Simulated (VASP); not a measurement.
Write the native input for VASP 6.6.1 that does the following.

* Task: single point
* Functional: PBEsol
* Potentials or basis: VASP PAW PBE potentials, release 64 (K_sv, Se, Y_sv)
* Cutoff: 520 eV
* k mesh: 2 × 2 × 4
* Occupations: fermi-dirac, width 0.05 eV
* Spin: no spin polarisation
* Dipole correction: no
* Further INCAR settings: LREAL = Auto; ALGO = Normal; EDIFF = 1e-06; NBANDS = 78

The structure of KYSe2 lies in POSCAR:

```
KYSe2
1.0
    8.5192046650     -0.0000237122     -0.0000523735
   -0.0000243717      8.5193266795     -0.0001122252
   -0.0000172025     -0.0000674025      5.8156802716
K Se Y
4 8 4
Direct
    0.0007388075      0.0011955099      0.0007525243
    0.0006977495      0.5010917897      0.0008044070
    0.5007030852      0.0010921058      0.0007827390
    0.5007342513      0.5011967548      0.0007541960
    0.0007727921      0.0010444917      0.5007026394
    0.2507716643      0.2511583376      0.0001588767
    0.0007860423      0.5010245507      0.5007546193
    0.2506656043      0.7511175468      0.0005332986
    0.5007678576      0.0010106955      0.5007346707
    0.7506716585      0.2511270248      0.0004908288
    0.5007886683      0.5010336893      0.5007038320
    0.7507706061      0.7511563395      0.0001805138
    0.2507712578      0.2511173170      0.5011415762
    0.2507183672      0.7511069865      0.5010228207
    0.7507284293      0.2511205460      0.5010530498
    0.7507652838      0.7511254978      0.5011539049
```

These files were run (other wordings do the same):

INCAR

```
ALGO = Normal ; EDIFF = 1E-6
ENCUT = 520 ; GGA = PS
ISIF = 2 ; ISMEAR = -1
LASPH = True ; LCHARG = False
LREAL = Auto ; LWAVE = False
NBANDS = 78 ; NELM = 80
PREC = Accurate ; SIGMA = 0.05
```

KPOINTS

```
k-points
0
Gamma
  2 2 4
```

Potentials or basis: VASP PAW PBE potentials, release 64 (K_sv, Se, Y_sv).

Launch:

```sh
$ cat potpaw_PBE.64/K_sv/POTCAR potpaw_PBE.64/Se/POTCAR potpaw_PBE.64/Y_sv/POTCAR > POTCAR
$ mpirun -np 1 vasp_std > vasp.out
```

Results of the run:

| Property | Result |
| --- | --- |
| Pressure | 0.2 GPa |
| Largest force | 0.007 eV/Å |
| Band gap on the k mesh | 0.07 eV |

Caveat: semilocal functionals underestimate gaps, and a narrow one can read as zero; the PAW data sets were made with another functional, which shifts forces and pressure a little.

Wall time 17 min on 1 thread of Intel(R) Xeon(R) Platinum 8375C CPU @ 2.90GHz (Ice Lake), on a shared host, peak memory 0.6 GiB.
